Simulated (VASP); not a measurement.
Wanted: the native input for a VASP 6.6.1 run.

```yaml
Task: single point
Functional: PBE
Dispersion: D3(BJ)
Potentials_or_basis: VASP PAW PBE potentials, release 64 (Hg, Te)
Cutoff: 400 eV
k_mesh: 9 × 9 × 1
Occupations: gaussian, width 0.01 eV
Spin: no spin polarisation
Dipole_correction: yes
Further_INCAR_settings: ALGO = Normal; EDIFF = 1e-06; NBANDS = 16; NELMDL = -8
```

The structure of HgTe lies in POSCAR:

```
HgTe
1.0
    4.6943266119      0.0000000000      0.0000000000
   -2.3471633059      4.0654060995      0.0000000000
    0.0000000000      0.0000000000     28.0000000000
Hg Te
1 1
Direct
    0.3333333333      0.6666666667      0.5099374535
    0.6666666667      0.3333333333      0.4900625465
```

One way to write it, as run:

INCAR

```
SYSTEM = HgTe
PREC = Accurate
ENCUT = 400
EDIFF = 1E-6
ISMEAR = 0
SIGMA = 0.01
LREAL = .False.
LASPH = .True.
NELM = 120
ALGO = Normal
ISIF = 2
LWAVE = .False.
LCHARG = .True.
LDIPOL = .True.
IDIPOL = 3
DIPOL = 0.5 0.5 0.500
GGA = PE
IVDW = 12
LELF = .True.
LVHAR = .True.
LVACPOTAV = .True.
NBANDS = 16
GGA_COMPAT = .False.
NELMDL = -8
```

KPOINTS

```
regular mesh
0
Gamma
  9 9 1
  0 0 0
```

Potentials or basis: VASP PAW PBE potentials, release 64 (Hg, Te).

Launch:

```bash
$ cat potpaw_PBE.64/Hg/POTCAR potpaw_PBE.64/Te/POTCAR > POTCAR
$ mpirun -np 1 vasp_std > vasp.out
```

Results of the run:

- Largest force: 0.008 eV/Å
- Band gap on the k mesh: 0.13 eV
- Dispersion energy per atom: -0.155 eV

Caveat: spin-orbit coupling is left out, which moves the levels of the heavy elements.

It took 3 min on 1 thread of Intel(R) Xeon(R) Processor (Emerald Rapids), on a shared host, peak memory 0.49 GiB.
